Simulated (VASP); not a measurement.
# MnCoSnH (P4/nmm) in VASP: a series of runs, part 2 of 2

VASP 6.6.1.

### Step 3. Single point, PBE

File INCAR:

```
SYSTEM = MnCoSnH
ALGO = Normal ; EDIFF = 1E-7
ENCUT = 520 ; GGA = PE
ISIF = 2 ; ISMEAR = 0
LASPH = .TRUE. ; LCHARG = .FALSE.
LREAL = .FALSE. ; LWAVE = .FALSE.
NBANDS = 47 ; NELM = 100
PREC = Accurate ; SIGMA = 0.005
```

File KPOINTS:

```
k-points
0
G
  5 5 3
  0 0 0
```

File POSCAR:

```
MnCoSnH
1.0
    3.7812250000      0.0000000000      0.0000000000
    0.0000000000      3.7812250000      0.0000000000
    0.0000000000      0.0000000000      7.2395490000
Mn H Sn Co
2 2 2 2
Direct
    0.2500000000      0.2500000000      0.6709000000
    0.7500000000      0.7500000000      0.3291000000
    0.2500000000      0.7500000000      0.5000000000
    0.7500000000      0.2500000000      0.5000000000
    0.2500000000      0.2500000000      0.1643000000
    0.7500000000      0.7500000000      0.8357000000
    0.7500000000      0.2500000000      0.0000000000
    0.2500000000      0.7500000000      0.0000000000
```

Potentials or basis: VASP PAW PBE potentials, release 64 (Mn_pv, H, Sn_d, Co).

Started as:

```
> cat potpaw_PBE.64/Mn_pv/POTCAR potpaw_PBE.64/H/POTCAR potpaw_PBE.64/Sn_d/POTCAR potpaw_PBE.64/Co/POTCAR > POTCAR
> mpirun -np 1 vasp_std > vasp.out
```

OUTCAR:

```text
SYSTEM = MnCoSnH
   EDIFF = 1E-7
   ENCUT = 520
   GGA = PE
   ISIF = 2
   ISMEAR = 0
   LASPH = .TRUE.
   LREAL = .FALSE.
   NELM = 100
   PREC = Accurate

 ion  position               nearest neighbor table
   1  0.250  0.250  0.671-   6 2.93   6 2.93   6 2.93   6 2.93   8 3.04   8 3.04   7 3.04   7 3.04

   2  0.750  0.750  0.329-   5 2.93   5 2.93   5 2.93   5 2.93   7 3.04   8 3.04   8 3.04   7 3.04

   3  0.250  0.750  0.500-
   4  0.750  0.250  0.500-
   5  0.250  0.250  0.164-   7 2.23   8 2.23   8 2.23   7 2.23   2 2.93   2 2.93   2 2.93   2 2.93
                             6 3.58   6 3.58   6 3.58   6 3.58
   6  0.750  0.750  0.836-   7 2.23   8 2.23   7 2.23   8 2.23   1 2.93   1 2.93   1 2.93   1 2.93
                             5 3.58   5 3.58   5 3.58   5 3.58
   7  0.750  0.250  0.000-   5 2.23   6 2.23   6 2.23   5 2.23   8 2.67   8 2.67   8 2.67   8 2.67
                             1 3.04   2 3.04   2 3.04   1 3.04
   8  0.250  0.750  0.000-   5 2.23   6 2.23   5 2.23   6 2.23   7 2.67   7 2.67   7 2.67   7 2.67
                             2 3.04   1 3.04   2 3.04   1 3.04

  LATTYP: Found a simple tetragonal cell.
 ALAT       =     3.7812250000
 C/A-ratio  =     1.9146041296

  Lattice vectors:

[... 189 lines left out ...]
      2     -39.2520      2.00000
      3     -39.2451      2.00000
      4     -39.2451      2.00000
      5     -39.2429      2.00000
      6     -39.2429      2.00000
[... 589 lines left out ...]
     46      11.1628      0.00000
     47      11.6305      0.00000

------------------------ aborting loop because EDIFF is reached ----------------------------------------

  FORCE on cell =-STRESS in cart. coord.  units (eV):
  Direction    XX          YY          ZZ          XY          YZ          ZX
  --------------------------------------------------------------------------------------
  -------------------------------------------------------------------------------------
  Total       10.8096313     10.8096313      5.3560584     -0.0000000      0.0000000      0.0000000
  in kB      167.3188652    167.3188652     82.9047338     -0.0000000      0.0000000      0.0000000
  external PRESSURE =     139.1808214 kB  Pullay stress =       0.0000000 kB

 VOLUME and BASIS-vectors are now :
 -----------------------------------------------------------------------------
  energy-cutoff  :      520.00
  volume of cell :      103.51
      direct lattice vectors                 reciprocal lattice vectors
     3.781225000  0.000000000  0.000000000     0.264464558  0.000000000  0.000000000
     0.000000000  3.781225000  0.000000000     0.000000000  0.264464558  0.000000000
     0.000000000  0.000000000  7.239549000     0.000000000  0.000000000  0.138130151

 POSITION                                       TOTAL-FORCE (eV/Angst)
 -----------------------------------------------------------------------------------
      0.94531      0.94531      4.85701         0.000000     -0.000000     -0.749513
      2.83592      2.83592      2.38254        -0.000000     -0.000000      0.749513
      0.94531      2.83592      3.61977        -0.000000     -0.000000      0.000000
      2.83592      0.94531      3.61977        -0.000000     -0.000000      0.000000
      0.94531      0.94531      1.18946         0.000000      0.000000      7.876838
      2.83592      2.83592      6.05009        -0.000000      0.000000     -7.876838
      2.83592      0.94531      0.00000        -0.000000     -0.000000      0.000000
      0.94531      2.83592      0.00000        -0.000000     -0.000000      0.000000
 -----------------------------------------------------------------------------------
    total drift:                                0.000000      0.000000     -0.000000

  FREE ENERGIE OF THE ION-ELECTRON SYSTEM (eV)
  ---------------------------------------------------
  free  energy   TOTEN  =       -37.4451111657 eV

  energy  without entropy=      -37.4438509042  energy(sigma->0) =      -37.44448103
```

OSZICAR:

```text
N       E                     dE             d eps       ncg     rms          rms(c)
DAV:   1     0.840020732099E+03    0.84002E+03   -0.37282E+04  1135   0.239E+03
DAV:   2     0.724699832744E+02   -0.76755E+03   -0.74737E+03  1128   0.649E+02
DAV:   3    -0.412592088183E+02   -0.11373E+03   -0.11009E+03  1170   0.228E+02
DAV:   4    -0.474517513100E+02   -0.61925E+01   -0.61093E+01  1355   0.558E+01
[... 16 lines left out ...]
DAV:  21    -0.374451138820E+02    0.24327E-06   -0.13362E-05  1257   0.219E-02    0.267E-02
DAV:  22    -0.374451134444E+02    0.43760E-06   -0.25303E-06  1082   0.829E-03    0.229E-02
DAV:  23    -0.374451116489E+02    0.17955E-05   -0.21025E-06  1216   0.928E-03    0.110E-02
DAV:  24    -0.374451112122E+02    0.43669E-06   -0.10391E-06  1090   0.476E-03    0.816E-03
DAV:  25    -0.374451111657E+02    0.46550E-07   -0.19638E-07   633   0.234E-03
   1 F= -.37445111E+02 E0= -.37444481E+02  d E =-.126026E-02
```

stdout:

```text
POSCAR found type information on POSCAR MnH SnCo
 POSCAR found :  4 types and       8 ions
 scaLAPACK will be used
 LDA part: xc-table for (Slater+PW92), standard interpolation
 POSCAR, INCAR and KPOINTS ok, starting setup
 FFT: planning ... GRIDC
 FFT: planning ... GRID_SOFT
 FFT: planning ... GRID
 WAVECAR not read
 entering main loop
```

Wall time 86 s (1 thread of Intel Xeon Platinum 8375C at 2.90GHz (Ice Lake), shared host); peak memory 0.23 GiB.

Results:

| Quantity | Value |
| --- | --- |
| Free energy | -37.4451 eV |
| Pressure | 13.9 GPa |
| Largest force | 7.877 eV/Å |
| Band gap on the k mesh | zero (bands 37 and 38 overlap by 0.22 eV) |

Forces on the atoms (eV/Å):
```
Mn   0.000  0.000 -0.750
Mn   0.000  0.000  0.750
H    0.000  0.000  0.000
H    0.000  0.000  0.000
Sn   0.000  0.000  7.877
Sn   0.000  0.000 -7.877
Co   0.000  0.000  0.000
Co   0.000  0.000  0.000
```

Stress tensor (GPa, compression positive):
```
16.73  0.00  0.00
 0.00 16.73  0.00
 0.00  0.00  8.29
```

Caveat: the cell stands under pressure; spin-orbit coupling is left out, which moves the levels of the heavy elements; the run has no spin polarisation; forces of over 1 eV/Å act on the atoms, so gaps and moduli don't describe the material at rest.
